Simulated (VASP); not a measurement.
# GaAs in VASP: a series of runs, part 2 of 3

VASP 6.6.1. Earlier steps stand in the parts before.

### 4 Single point, PBE+D3(BJ) (layers slid over each other)

Input file INCAR:

```
  PREC = Accurate
  ENCUT = 400
  EDIFF = 1E-6
  ISMEAR = 0
  SIGMA = 0.05
  LREAL = F
  LASPH = T
  NELM = 120
  ALGO = Normal
  ISIF = 2
  LWAVE = F
  LCHARG = F
  LDIPOL = T
  IDIPOL = 3
  DIPOL = 0.5 0.5 0.369
  GGA = PE
  IVDW = 12
  NBANDS = 26
  GGA_COMPAT = F
  NELMDL = -8
```

Input file KPOINTS:

```
Automatic mesh
0
Gamma
  9 9 1
```

Input file POSCAR:

```
GaAs
1.0
    4.0241507464      0.0000000000      0.0000000000
   -2.0120753732      3.4850167751      0.0000000000
    0.0000000000      0.0000000000     18.6752064610
Ga As
2 2
Direct
    0.3333333333      0.6666666667      0.2724255414
    1.3333333333     -0.3333333333      0.4971943138
    0.6666666667      0.3333333333      0.2409611915
    1.0000000000      0.0000000000      0.4657299639
```

Potentials or basis: VASP PAW PBE potentials, release 64 (Ga_d, As).

Launch:

```bash
> cat potpaw_PBE.64/Ga_d/POTCAR potpaw_PBE.64/As/POTCAR > POTCAR
> mpirun -np 1 vasp_std > vasp.out
```

OUTCAR:

```text
PREC = Accurate
   ENCUT = 400
   EDIFF = 1E-6
   ISMEAR = 0
   LREAL = F
   LASPH = T
   NELM = 120
   ISIF = 2
   GGA = PE
   IVDW = 12
   NELMDL = -8
 IVDW          = 12

 ion  position               nearest neighbor table
   1  0.333  0.667  0.272-   3 2.40   3 2.40   3 2.40
   2  0.333  0.667  0.497-   4 2.40   4 2.40   4 2.40
   3  0.667  0.333  0.241-   1 2.40   1 2.40   1 2.40
   4  0.000  0.000  0.466-   2 2.40   2 2.40   2 2.40

  LATTYP: Found a hexagonal cell.
 ALAT       =     4.0241507464
 C/A-ratio  =     4.6407820278

  Lattice vectors:

 A1 = (   4.0241507464,   0.0000000000,   0.0000000000)
 A2 = (  -2.0120753732,   3.4850167751,   0.0000000000)
 A3 = (   0.0000000000,   0.0000000000,  18.6752064610)

Analysis of symmetry for initial positions (statically):
=====================================================================
 Subroutine PRICEL returns:
 Original cell was already a primitive cell.

 Routine SETGRP: Setting up the symmetry group for a
 hexagonal supercell.

 Subroutine GETGRP returns: Found  6 space group operations
 (whereof  6 operations were pure point group operations)
 out of a pool of 24 trial point group operations.

The static configuration has the point symmetry C_3v.

Analysis of symmetry for dynamics (positions and initial velocities):
=====================================================================
 Subroutine PRICEL returns:
 Original cell was already a primitive cell.

 Routine SETGRP: Setting up the symmetry group for a
 hexagonal supercell.

 Subroutine GETGRP returns: Found  6 space group operations
 (whereof  6 operations were pure point group operations)
 out of a pool of 24 trial point group operations.

The dynamic configuration has the point symmetry C_3v.

 Subroutine INISYM returns: Found  6 space group operations
 (whereof  6 operations are pure point group operations),
 and found     1 'primitive' translations

----------------------------------------------------------------------------------------

                                     Primitive cell

  volume of cell :     261.9054

  direct lattice vectors                    reciprocal lattice vectors
     4.024150746  0.000000000  0.000000000     0.248499637  0.143471332  0.000000000
    -2.012075373  3.485016775  0.000000000     0.000000000  0.286942665  0.000000000
     0.000000000  0.000000000 18.675206461     0.000000000  0.000000000  0.053546931

  length of vectors
     4.024150746  4.024150746 18.675206461     0.286942665  0.286942665  0.053546931

  position of ions in fractional coordinates (direct lattice)
     0.333333333  0.666666667  0.272425541
     0.333333333  0.666666667  0.497194314
     0.666666667  0.333333333  0.240961191
     0.000000000  0.000000000  0.465729964

  ion indices of the primitive-cell ions
   primitive index   ion index
                 1           1
                 2           2
                 3           3
                 4           4

----------------------------------------------------------------------------------------

[... 30 lines left out ...]
  0.444444  0.000000  0.000000      6.000000
  0.111111  0.111111  0.000000      6.000000
  0.222222  0.111111  0.000000     12.000000
  0.333333  0.111111  0.000000     12.000000
  0.444444  0.111111  0.000000      6.000000
  0.222222  0.222222  0.000000      6.000000
  0.333333  0.222222  0.000000     12.000000
  0.333333  0.333333  0.000000      2.000000
   k-points           NKPTS =     12   k-points in BZ     NKDIM =     12   number of bands    NBANDS=     26
   number of dos      NEDOS =    301   number of ions     NIONS =      4
   total plane-waves  NPLWV =  98784
   dimension x,y,z NGX =    28 NGY =   28 NGZ =  126
   dimension x,y,z NGXF=    56 NGYF=   56 NGZF=  252
   ions per type =               2   2
   NGX,Y,Z   is equivalent  to a cutoff of  11.57, 11.57, 11.22 a.u.
   NGXF,Y,Z  is equivalent  to a cutoff of  23.13, 23.13, 22.43 a.u.
 SYSTEM =  unknown system
   PREC   = accura    normal or accurate (medium, high low for compatibility)
   ISTART =      0    job   : 0-new  1-cont  2-samecut
   ICHARG =      2    charge: 1-file 2-atom 10-const
   ISPIN  =      1    spin polarized calculation?
   LNONCOLLINEAR =      F non collinear calculations
   LSORBIT =      F    spin-orbit coupling
   LASPH  =      T    aspherical Exc in radial PAW
   ENCUT  =  400.0 eV  29.40 Ry    5.42 a.u.   6.56  6.56 30.45*2*pi/ulx,y,z
   NELM   =    120;   NELMIN=  2; NELMDL= -8     # of ELM steps
   EDIFF  = 0.1E-05   stopping-criterion for ELM
   LREAL  =      F    real-space projection
   EDIFFG = 0.1E-04   stopping-criterion for IOM
   NSW    =      0    number of steps for IOM
   IBRION =     -1    ionic relax: 0-MD 1-quasi-New 2-CG
   NFREE  =      0    steps in history (QN), initial steepest desc. (CG)
   ISIF   =      2    stress and relaxation
   ISYM   =      2    0-nonsym 1-usesym 2-fastsym
   POTIM  = 0.5000    time-step for ionic-motion
   TEBEG  =    0.0;   TEEND  =   0.0 temperature during run
   PSTRESS=    0.0 pullay stress
   NELECT =      36.0000    total number of electrons
   NUPDOWN=      -1.0000    fix difference up-down
   EMIN   =  10.00;   EMAX   =-10.00  energy-range for DOS
   EFERMI =   0.00;   METHOD = LEGACY
   ISMEAR =     0;   SIGMA  =   0.05  broadening in eV -4-tet -1-fermi 0-gaus
   EFERMI_NEDOS =   21; number of points for ismear=-14 and -15
   IALGO  =     38    algorithm
   IMIX   =      4    mixing-type and parameters
     AMIX     =   0.40;   BMIX     =  1.00
     AMIX_MAG =   1.60;   BMIX_MAG =  1.00
  volume/ion in A,a.u.               =      65.48       441.86
  Fermi-wavevector in a.u.,A,eV,Ry     =   0.844878  1.596588  9.712102  0.713819
  Thomas-Fermi vector in A             =   1.959977
   LORBIT       =      0    0 simple, 1 ext, 2 COOP (PROOUT), +10 PAW based schemes
   GGA     = PE    functional components
   LHFCALC =     F    Hartree Fock is set to
   AEXX    =    0.0000 exact exchange contribution
   IVDW    =    12    specifies the selected vdW correction
   LEPSILON=     F    determine dielectric tensor
   LRPA    =     F    only Hartree local field effects (RPA)
 non-spin polarized calculation
 Gauss-broadening in eV      SIGMA  =   0.05
  energy-cutoff  :      400.00
  volume of cell :      261.91
 maximum number of plane-waves:      4837
 NGX is ok and might be reduce to    28
   NGX = 13   NGY = 13   NGZ = 61

 number of electron      36.0000010 magnetization

 dipolmoment           0.000000      0.000000     -0.110017 electrons x Angstroem

 Free energy of the ion-electron system (eV)
  ---------------------------------------------------
  ext. energy  EPLUGINS =         0.00000000
  ---------------------------------------------------
  free energy    TOTEN  =       -14.95977927 eV

  energy without entropy =      -14.95977927  energy(sigma->0) =      -14.95977927

 E-fermi :  -1.6693     XC(G=0):  -4.2229

 val. band max:       -1.9388129495   @ k =   0.3333   0.3333   0.0000
 cond. band min:      -1.3574657138   @ k =   0.0000   0.0000   0.0000
 fundamental gap:      0.5813472357
 Fermi energy:        -1.6693110616

 k-point     1 :       0.0000    0.0000    0.0000
  band No.  band energies     occupation
      1     -17.0452      2.00000
      2     -16.9455      2.00000
      3     -16.9455      2.00000
      4     -16.8848      2.00000
      5     -16.8848      2.00000
      6     -16.3804      2.00000
[... 337 lines left out ...]
     25       4.9158      0.00000
     26       5.0206      0.00000

------------------------ aborting loop because EDIFF is reached ----------------------------------------

 vacuum level on the upper side and lower side of the slab       (xc-potential included)        -0.695         0.677

 Edisp (eV)   -0.73211

 E8    (eV) :    -0.3363

  FORCE on cell =-STRESS in cart. coord.  units (eV):
  Direction    XX          YY          ZZ          XY          YZ          ZX
  --------------------------------------------------------------------------------------
  -------------------------------------------------------------------------------------
  Total      -0.15826    -0.15826    -0.64270     0.00000     0.00000     0.00000
  in kB      -0.96815    -0.96815    -3.93165     0.00000     0.00000     0.00000
  external pressure =       -1.96 kB  Pullay stress =        0.00 kB

 VOLUME and BASIS-vectors are now :
 -----------------------------------------------------------------------------
  energy-cutoff  :      400.00
  volume of cell :      261.91
      direct lattice vectors                 reciprocal lattice vectors
     4.024150746  0.000000000  0.000000000     0.248499637  0.143471332  0.000000000
    -2.012075373  3.485016775  0.000000000     0.000000000  0.286942665  0.000000000
     0.000000000  0.000000000 18.675206461     0.000000000  0.000000000  0.053546931

 POSITION                                       TOTAL-FORCE (eV/Angst)
 -----------------------------------------------------------------------------------
     -0.00000      2.32334      5.08760         0.000000      0.000000      0.129211
     -0.00000      2.32334      9.28521         0.000000     -0.000000      0.006146
      2.01208      1.16167      4.50000        -0.000000      0.000000      0.013955
      0.00000      0.00000      8.69760        -0.000000      0.000000     -0.149313
 -----------------------------------------------------------------------------------
    total drift:                                0.000007     -0.000005      0.000603

  FREE ENERGIE OF THE ION-ELECTRON SYSTEM (eV)
  ---------------------------------------------------
  free  energy   TOTEN  =       -15.6918863177 eV

  energy  without entropy=      -15.6918863177  energy(sigma->0) =      -15.69188632

 vacuum level on the upper side and lower side of the slab         2.219         3.638
```

stdout:

```text
POSCAR found type information on POSCAR GaAs
 POSCAR found :  2 types and       4 ions
 scaLAPACK will be used
 LDA part: xc-table for (Slater+PW92), standard interpolation
 POSCAR, INCAR and KPOINTS ok, starting setup
 FFT: planning ... GRIDC
 FFT: planning ... GRID_SOFT
 FFT: planning ... GRID
 WAVECAR not read
 entering main loop
```

Wall time 72 s (1 thread of Intel Xeon 8481C, shared host); peak memory 0.32 GiB.

Results:

```yaml
Free_energy: -15.6919 eV
Largest_force: 0.149 eV/Å
Band_gap_on_the_k_mesh: 0.58 eV (least direct gap 0.65 eV)
Dispersion_energy_per_atom: -0.183 eV
```

Forces in eV/Å, atoms in the order of the input:
```
Ga   0.000  0.000  0.129
Ga   0.000  0.000  0.006
As   0.000  0.000  0.014
As   0.000  0.000 -0.149
```

Caveat: the cell differs from its parent crystal (layers slid over each other); semilocal functionals underestimate gaps, and a narrow one can read as zero.

(Continued in part 3 of 3.)
